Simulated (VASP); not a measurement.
Wanted: the native input for a VASP 6.6.1 run.

| Quantity | Value |
| --- | --- |
| Task | single point |
| Functional | PBE |
| Dispersion | D3(BJ) |
| Potentials or basis | VASP PAW PBE potentials, release 64 (Ga_d, Sb, H) |
| Cutoff | 400 eV |
| k mesh | 6 × 6 × 1 |
| Occupations | gaussian, width 0.05 eV |
| Spin | no spin polarisation |
| Dipole correction | yes |
| Further INCAR settings | ALGO = Normal; EDIFF = 1e-06; NBANDS = 18; NELMDL = -8 |

The structure of GaSbH2 lies in POSCAR:

```
GaSbH2
1.0
    4.3491655207      0.0000000000      0.0000000000
   -2.1745827604      3.7664878262      0.0000000000
    0.0000000000      0.0000000000     18.7051453226
Ga Sb H
1 1 2
Direct
    0.3333333333      0.6666666667      0.2515428371
    0.6666666667      0.3333333333      0.2138449037
    0.0862872827      0.5431439854      0.3611383502
   -0.0862872827      0.4568560146      0.3611383502
```

One way to write it, as run:

INCAR

```
  ALGO = Normal
  DIPOL = 0.5 0.5 0.297
  EDIFF = 1E-6
  ENCUT = 400
  GGA = PE
  GGA_COMPAT = F
  IDIPOL = 3
  ISIF = 2
  ISMEAR = 0
  IVDW = 12
  LASPH = T
  LCHARG = F
  LDIPOL = T
  LREAL = F
  LWAVE = F
  NBANDS = 18
  NELM = 120
  NELMDL = -8
  PREC = Accurate
  SIGMA = 0.05
```

KPOINTS

```
k-points
0
Gamma
  6 6 1
```

Potentials or basis: VASP PAW PBE potentials, release 64 (Ga_d, Sb, H).

Launch:

```bash
$ cat potpaw_PBE.64/Ga_d/POTCAR potpaw_PBE.64/Sb/POTCAR potpaw_PBE.64/H/POTCAR > POTCAR
$ mpirun -np 1 vasp_std > vasp.out
```

Results of the run:

The largest force is 4.972 eV/Å, the band gap on the k mesh is 0.81 eV and the dispersion energy per atom is -0.092 eV.

Caveat: spin-orbit coupling is left out, which moves the levels of the heavy elements.

It took 120 s on 1 thread of Intel Xeon 8481C, with other jobs on the host, peak memory 0.32 GiB.
